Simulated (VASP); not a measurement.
# C in VASP: single point with PBEsol

Aim: the single point of C with PBEsol.

Everything below comes from runs of VASP 6.6.1. Logs are shortened: lines on timing, memory, paths and dates and some standing lists are left out, and cuts for length are marked.

### 1 The cell of the first run

The cell holds a slab with vacuum, 2 atoms: a = 2.374 Å, b = 2.377 Å, c = 8.754 Å, α = 90.00°, β = 87.89°, γ = 120.04°.

### 2 Single point, PBEsol (strained and its atoms moved)

File INCAR:

```
  PREC = Accurate
  ENCUT = 600
  EDIFF = 1E-6
  ISMEAR = 0
  SIGMA = 0.1
  LREAL = False
  LASPH = True
  NELM = 120
  ALGO = Normal
  ISIF = 2
  LWAVE = False
  LCHARG = True
  GGA = PS
  LELF = True
  LVHAR = True
  NBANDS = 11
  GGA_COMPAT = False
```

File KPOINTS:

```
Automatic mesh
0
Gamma
  18 18 4
```

File POSCAR:

```
C
1.0
    2.3732744192     -0.0020386212      0.0449970374
   -1.1884027074      2.0583772694      0.0000062602
    0.1561560776      0.0901818395      8.7516446238
C
2
Direct
    0.3425103801      0.6712551951     -0.0174481269
    0.6574896199      0.3287448049      0.0174481269
```

Potentials or basis: VASP PAW PBE potentials, release 64 (C).

Started as:

```console
cat potpaw_PBE.64/C/POTCAR > POTCAR
mpirun -np 1 vasp_std > vasp.out
```

OUTCAR:

```text
PREC = Accurate
   ENCUT = 600
   EDIFF = 1E-6
   ISMEAR = 0
   LREAL = False
   LASPH = True
   NELM = 120
   ISIF = 2
   GGA = PS

 ion  position               nearest neighbor table
   1  0.343  0.671  0.983-   2 1.39   2 1.39   2 1.43
   2  0.657  0.329  0.017-   1 1.39   1 1.39   1 1.43

  LATTYP: Found a base centered monoclinic cell.
 ALAT       =     4.1095805809
 B/A-ratio  =     0.5783578915
 C/A-ratio  =     2.1300232584
 COS(beta)  =    -0.0424909844

  Lattice vectors:

 A1 = (  -2.3732744192,   0.0020386212,  -0.0449970374)
 A2 = (  -1.1848717118,  -2.0563386482,  -0.0450032976)
 A3 = (   0.1561560776,   0.0901818395,   8.7516446238)

Analysis of symmetry for initial positions (statically):
=====================================================================
 Subroutine PRICEL returns:
 Original cell was already a primitive cell.

 Routine SETGRP: Setting up the symmetry group for a
 base centered monoclinic supercell.

 Subroutine GETGRP returns: Found  4 space group operations
 (whereof  4 operations were pure point group operations)
 out of a pool of  4 trial point group operations.

The static configuration has the point symmetry C_2h.

Analysis of symmetry for dynamics (positions and initial velocities):
=====================================================================
 Subroutine PRICEL returns:
 Original cell was already a primitive cell.

 Routine SETGRP: Setting up the symmetry group for a
 base centered monoclinic supercell.

 Subroutine GETGRP returns: Found  4 space group operations
 (whereof  4 operations were pure point group operations)
 out of a pool of  4 trial point group operations.

The dynamic configuration has the point symmetry C_2h.

 Subroutine INISYM returns: Found  4 space group operations
 (whereof  4 operations are pure point group operations),
 and found     1 'primitive' translations

----------------------------------------------------------------------------------------

                                     Primitive cell

  volume of cell :      42.7121

  direct lattice vectors                    reciprocal lattice vectors
     2.373274419 -0.002038621  0.044997037     0.421758196  0.243501836 -0.010034634
    -1.188402707  2.058377269  0.000006260     0.000512716  0.486115621 -0.005018356
     0.156156078  0.090181839  8.751644624    -0.002168492 -0.001252325  0.114315835

  length of vectors
     2.373701826  2.376808360  8.753502219     0.487107600  0.486141794  0.114343258

  position of ions in fractional coordinates (direct lattice)
     0.342510380  0.671255195  0.982551873
     0.657489620  0.328744805  0.017448127

  ion indices of the primitive-cell ions
   primitive index   ion index
                 1           1
                 2           2

----------------------------------------------------------------------------------------

 KPOINTS: Automatic mesh

Automatic generation of k-mesh.
 Grid dimensions read from file:
 generate k-points for:   18   18    4

 Generating k-lattice:

  Cartesian coordinates                     Fractional coordinates (reciprocal lattice)
     0.023431011  0.013527880 -0.000557480     0.055555556  0.000000000  0.000000000
     0.000028484  0.027006423 -0.000278798     0.000000000  0.055555556  0.000000000
    -0.000542123 -0.000313081  0.028578959    -0.000000000  0.000000000  0.250000000

  Length of vectors
     0.027061533  0.027007877  0.028585815

  Shift w.r.t. Gamma in fractional coordinates (k-lattice)
     0.000000000  0.000000000  0.000000000

 Subroutine IBZKPT returns following result:
 ===========================================

 Found    353 irreducible k-points:

 Following reciprocal coordinates:
            Coordinates               Weight
  0.000000  0.000000  0.000000      1.000000
  0.055556  0.000000  0.000000      2.000000
  0.111111  0.000000  0.000000      2.000000
  0.166667  0.000000 -0.000000      2.000000
  0.222222  0.000000 -0.000000      2.000000
  0.277778  0.000000 -0.000000      2.000000
[... 16 lines left out ...]
  0.166667  0.111111 -0.000000      4.000000
  0.222222  0.111111  0.000000      4.000000
 [... further k-points ...]
   k-points           NKPTS =    353   k-points in BZ     NKDIM =    353   number of bands    NBANDS=     11
   number of dos      NEDOS =    301   number of ions     NIONS =      2
   total plane-waves  NPLWV =  28000
   dimension x,y,z NGX =    20 NGY =   20 NGZ =   70
   dimension x,y,z NGXF=    40 NGYF=   40 NGZF=  140
   ions per type =               2
   NGX,Y,Z   is equivalent  to a cutoff of  14.01, 13.99, 13.29 a.u.
   NGXF,Y,Z  is equivalent  to a cutoff of  28.01, 27.98, 26.59 a.u.
 SYSTEM =  unknown system
   PREC   = accura    normal or accurate (medium, high low for compatibility)
   ISTART =      0    job   : 0-new  1-cont  2-samecut
   ICHARG =      2    charge: 1-file 2-atom 10-const
   ISPIN  =      1    spin polarized calculation?
   LNONCOLLINEAR =      F non collinear calculations
   LSORBIT =      F    spin-orbit coupling
   LASPH  =      T    aspherical Exc in radial PAW
   ENCUT  =  600.0 eV  44.10 Ry    6.64 a.u.   4.74  4.75 17.48*2*pi/ulx,y,z
   NELM   =    120;   NELMIN=  2; NELMDL= -5     # of ELM steps
   EDIFF  = 0.1E-05   stopping-criterion for ELM
   LREAL  =      F    real-space projection
   EDIFFG = 0.1E-04   stopping-criterion for IOM
   NSW    =      0    number of steps for IOM
   IBRION =     -1    ionic relax: 0-MD 1-quasi-New 2-CG
   NFREE  =      0    steps in history (QN), initial steepest desc. (CG)
   ISIF   =      2    stress and relaxation
   ISYM   =      2    0-nonsym 1-usesym 2-fastsym
   POTIM  = 0.5000    time-step for ionic-motion
   TEBEG  =    0.0;   TEEND  =   0.0 temperature during run
   PSTRESS=    0.0 pullay stress
   NELECT =       8.0000    total number of electrons
   NUPDOWN=      -1.0000    fix difference up-down
   EMIN   =  10.00;   EMAX   =-10.00  energy-range for DOS
   EFERMI =   0.00;   METHOD = LEGACY
   ISMEAR =     0;   SIGMA  =   0.10  broadening in eV -4-tet -1-fermi 0-gaus
   EFERMI_NEDOS =   21; number of points for ismear=-14 and -15
   IALGO  =     38    algorithm
   IMIX   =      4    mixing-type and parameters
     AMIX     =   0.40;   BMIX     =  1.00
     AMIX_MAG =   1.60;   BMIX_MAG =  1.00
  volume/ion in A,a.u.               =      21.36       144.12
  Fermi-wavevector in a.u.,A,eV,Ry     =   0.936673  1.770054 11.937146  0.877355
  Thomas-Fermi vector in A             =   2.063706
   LORBIT       =      0    0 simple, 1 ext, 2 COOP (PROOUT), +10 PAW based schemes
   GGA     = PS    functional components
   LHFCALC =     F    Hartree Fock is set to
   AEXX    =    0.0000 exact exchange contribution
   IVDW    =     0    specifies the selected vdW correction
   LEPSILON=     F    determine dielectric tensor
   LRPA    =     F    only Hartree local field effects (RPA)
 non-spin polarized calculation
 Gauss-broadening in eV      SIGMA  =   0.10
  energy-cutoff  :      600.00
  volume of cell :       42.71
 maximum number of plane-waves:      1441
   NGX =  9   NGY =  9   NGZ = 35

 number of electron       7.9999999 magnetization

 Free energy of the ion-electron system (eV)
  ---------------------------------------------------
  ext. energy  EPLUGINS =         0.00000000
  ---------------------------------------------------
  free energy    TOTEN  =       -18.31252409 eV

  energy without entropy =      -18.31238844  energy(sigma->0) =      -18.31245626

 E-fermi :  -0.5977     XC(G=0):  -5.0295

 val. band max:       -0.7256130017   @ k =   0.3333   0.3333  -0.0000
 cond. band min:      -0.4698182282   @ k =   0.3333   0.3333   0.2500
 fundamental gap:      0.2557947735
 Fermi energy:        -0.5977189862

 k-point     1 :       0.0000    0.0000    0.0000
  band No.  band energies     occupation
      1     -20.5929      2.00000
      2      -8.6566      2.00000
      3      -2.8628      2.00000
      4      -2.1023      2.00000
      5       1.8492      0.00000
      6       4.6656      0.00000
      7       5.1271      0.00000
      8       8.1523      0.00000
      9       9.0813      0.00000
     10      10.8813      0.00000
     11      12.3922      0.00000

 k-point     2 :       0.0556    0.0000    0.0000
  band No.  band energies     occupation
      1     -20.5134      2.00000
      2      -8.5663      2.00000
      3      -3.0281      2.00000
      4      -2.4568      2.00000
      5       1.9437      0.00000
      6       4.7672      0.00000
      7       5.2100      0.00000
      8       8.2246      0.00000
      9       9.3920      0.00000
     10      10.8378      0.00000
     11      12.4952      0.00000

 k-point     3 :       0.1111    0.0000    0.0000
  band No.  band energies     occupation
      1     -20.2748      2.00000
      2      -8.2979      2.00000
      3      -3.4678      2.00000
      4      -3.4147      2.00000
      5       2.2229      0.00000
      6       5.0668      0.00000
      7       5.4506      0.00000
      8       8.3505      0.00000
      9      10.2577      0.00000
     10      10.6866      0.00000
     11      12.7890      0.00000

 k-point     4 :       0.1667    0.0000   -0.0000
  band No.  band energies     occupation
      1     -19.8782      2.00000
      2      -7.8649      2.00000
      3      -4.7536      2.00000
      4      -4.0608      2.00000
      5       2.6664      0.00000
      6       5.5448      0.00000
      7       5.8152      0.00000
      8       8.4052      0.00000
      9      10.3795      0.00000
     10      11.5220      0.00000
     11      13.2358      0.00000
[... 239 lines left out ...]
 k-point    22 :       0.1111    0.1111   -0.0000
  band No.  band energies     occupation
      1     -19.6436      2.00000
      2      -7.6193      2.00000
      3      -5.2965      2.00000
      4      -4.5504      2.00000
      5       2.9107      0.00000
      6       5.7947      0.00000
      7       6.0385      0.00000
      8       8.9173      0.00000
      9      10.3365      0.00000
     10      11.4380      0.00000
     11      13.5214      0.00000

 k-point    23 :       0.1667    0.1111   -0.0000
  band No.  band energies     occupation
      1     -19.0922      2.00000
      2      -7.2246      2.00000
      3      -6.2166      2.00000
      4      -5.5024      2.00000
      5       3.3941      0.00000
      6       6.1422      0.00000
      7       6.6560      0.00000
      8       9.1179      0.00000
      9      10.2252      0.00000
     10      12.4214      0.00000
     11      13.9291      0.00000

 k-point    24 :       0.2222    0.1111    0.0000
  band No.  band energies     occupation
      1     -18.3881      2.00000
      2      -8.1129      2.00000
      3      -6.2799      2.00000
      4      -5.9440      2.00000
      5       3.6644      0.00000
      6       6.3987      0.00000
      7       7.5105      0.00000
      8       9.4317      0.00000
      9      10.1935      0.00000
     10      13.4806      0.00000
     11      14.3291      0.00000

 [... further k-points ...]
[... 5 lines left out ...]
  --------------------------------------------------------------------------------------
  -------------------------------------------------------------------------------------
  Total        4.6179157      4.8539809     -1.5858783     -0.2044227      0.2686303      0.4652616
  in kB      173.2229678    182.0780256    -59.4879956     -7.6681149     10.0766113     17.4524612
  external PRESSURE =      98.6043326 kB  Pullay stress =       0.0000000 kB

 VOLUME and BASIS-vectors are now :
 -----------------------------------------------------------------------------
  energy-cutoff  :      600.00
  volume of cell :       42.71
      direct lattice vectors                 reciprocal lattice vectors
     2.373274419 -0.002038621  0.044997037     0.421758196  0.243501836 -0.010034634
    -1.188402707  2.058377269  0.000006260     0.000512716  0.486115621 -0.005018356
     0.156156078  0.090181839  8.751644624    -0.002168492 -0.001252325  0.114315835

 POSITION                                       TOTAL-FORCE (eV/Angst)
 -----------------------------------------------------------------------------------
      0.16858      1.46961      8.61436        -1.242652     -0.717432      5.107023
      1.17245      0.67691      0.18229         1.242652      0.717432     -5.107023
 -----------------------------------------------------------------------------------
    total drift:                               -0.000000     -0.000000      0.000000

  FREE ENERGIE OF THE ION-ELECTRON SYSTEM (eV)
  ---------------------------------------------------
  free  energy   TOTEN  =       -18.3125240861 eV

  energy  without entropy=      -18.3123884364  energy(sigma->0) =      -18.31245626
```

Run time: 5.2 min. Hardware: 1 thread of Intel Xeon 8259CL, shared host; peak memory 0.28 GiB.

Results:

```
Free energy   : -18.3125 eV
Largest force : 5.305 eV/Å
```

Forces on the atoms (eV/Å):
```
C   -1.243 -0.717  5.107
C    1.243  0.717 -5.107
```

Caveat: the cell differs from its parent crystal (strained and its atoms moved); there is no dipole correction, which matters where the two faces differ; the PAW data sets were made with another functional, which shifts forces and pressure a little.
